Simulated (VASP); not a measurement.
Set up this calculation in VASP 6.6.1, as the native input.

| Quantity | Value |
| --- | --- |
| Task | relaxation of cell and atoms |
| Functional | PBE |
| Potentials or basis | VASP PAW PBE potentials, release 64 (Re_sv_GW) |
| Cutoff | 560 eV |
| k mesh | 6 × 6 × 4 |
| Occupations | gaussian, width 0.1 eV |
| Spin | no spin polarisation |
| Dipole correction | no |
| Further INCAR settings | ALGO = Normal; EDIFF = 1e-07; IBRION = 2; EDIFFG = -0.04; NSW = 90; ISIF = 3 |

The structure of Re lies in POSCAR:

```
Re
1.0
    2.5932858359     -1.7139635538      0.0000000000
    2.5932858359      1.7139635538      0.0000000000
    0.0000000000      0.0000000000      6.9916844866
Re
4
Direct
    0.8500000000      0.1500000000      0.1170000000
    0.6500000000      0.3500000000      0.6170000000
    0.1500000000      0.8500000000      0.8830000000
    0.3500000000      0.6500000000      0.3830000000
```

These files were run (other wordings do the same):

INCAR

```
SYSTEM = Re
ALGO = Normal
EDIFF = 1E-7
EDIFFG = -0.04
ENCUT = 560
GGA = PE
GGA_COMPAT = .FALSE.
IBRION = 2
ISIF = 3
ISMEAR = 0
LASPH = .TRUE.
LCHARG = .FALSE.
LREAL = .FALSE.
LWAVE = .FALSE.
NELM = 120
NELMIN = 4
NSW = 90
PREC = Accurate
SIGMA = 0.1
```

KPOINTS

```
k-points
0
G
  6 6 4
  0 0 0
```

Potentials or basis: VASP PAW PBE potentials, release 64 (Re_sv_GW).

Run with:

```bash
$ cat potpaw_PBE.64/Re_sv_GW/POTCAR > POTCAR
$ mpirun -np 1 vasp_std > vasp.out
```

Results of the run:

The relaxed volume is 14.94 Å³/atom and the relaxed cell is a = 2.763 Å, b = 2.763 Å, c = 7.829 Å, α = 90.00°, β = 90.00°, γ = 89.54°. The space group after relaxing (to 0.1 Å) is Fm-3m (No. 225). The pressure after relaxing is -0.1 GPa. The largest force after relaxing is 0.005 eV/Å and the band gap on the k mesh is zero (bands 30 and 31 overlap by 4.26 eV).

Caveat: the k points lie up to 0.38 Å⁻¹ apart in the final cell, too coarse for converged energies and pressures of a metal; spin-orbit coupling is left out, which moves the levels of the heavy elements.

Wall time 44 min on 1 thread of Intel(R) Xeon(R) Platinum 8259CL CPU @ 2.50GHz (Skylake/Cascade Lake), with other jobs on the host, peak memory 0.24 GiB.
